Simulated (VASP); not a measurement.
Write the native input for VASP 6.6.1 that does the following.

| Item | Value |
| --- | --- |
| Task | relaxation of cell and atoms |
| Functional | PBE |
| Potentials or basis | VASP PAW PBE potentials, release 64 (Hf_pv, Pb_d) |
| Cutoff | 600 eV |
| k mesh | 6 × 6 × 6 |
| Occupations | gaussian, width 0.1 eV |
| Spin | no spin polarisation |
| Dipole correction | no |
| Further INCAR settings | ALGO = Normal; EDIFF = 1e-06; IBRION = 2; EDIFFG = -0.04; NSW = 90; ISIF = 3 |

The structure of HfPb2 lies in POSCAR:

```
HfPb2
1.0
   -1.9989675973      1.9989675973      4.9037173871
    1.9989675973     -1.9989675973      4.9037173871
    1.9989675973      1.9989675973     -4.9037173871
Hf Pb
1 2
Direct
    0.0000000000      0.0000000000      0.0000000000
    0.6650000000      0.6650000000      0.0000000000
    0.3350000000      0.3350000000      0.0000000000
```

These files were run (other wordings do the same):

INCAR

```
PREC = Accurate ; ENCUT = 600
EDIFF = 1E-6 ; ISMEAR = 0
SIGMA = 0.1 ; LREAL = F
LASPH = T ; NELM = 60
ALGO = Normal ; ISIF = 3
LWAVE = F ; LCHARG = F
GGA = PE ; IBRION = 2
NSW = 90 ; EDIFFG = -0.04
```

KPOINTS

```
Automatic mesh
0
Gamma
  6 6 6
```

Potentials or basis: VASP PAW PBE potentials, release 64 (Hf_pv, Pb_d).

Run with:

```bash
$ cat potpaw_PBE.64/Hf_pv/POTCAR potpaw_PBE.64/Pb_d/POTCAR > POTCAR
$ mpirun -np 1 vasp_std > vasp.out
```

It gave:

| Property | Result |
| --- | --- |
| Relaxed volume | 25.76 Å³/atom |
| Relaxed cell | a = 5.977 Å, b = 5.977 Å, c = 5.977 Å, α = 142.87°, β = 142.87°, γ = 53.52° |
| Space group after relaxing (to 0.1 Å) | I4/mmm (No. 139) |
| Energy gained by relaxing | 40.9 meV/atom |
| Ionic steps | 10 |
| Pressure after relaxing | 0.0 GPa |
| Largest force after relaxing | 0.028 eV/Å |
| Band gap on the k mesh | zero (bands 19 and 20 overlap by 1.77 eV) |

Caveat: spin-orbit coupling is left out, which moves the levels of the heavy elements.

It took 5.1 min on 1 thread of Intel(R) Xeon(R) 6975P-C (Granite Rapids), on a shared host, peak memory 0.39 GiB.
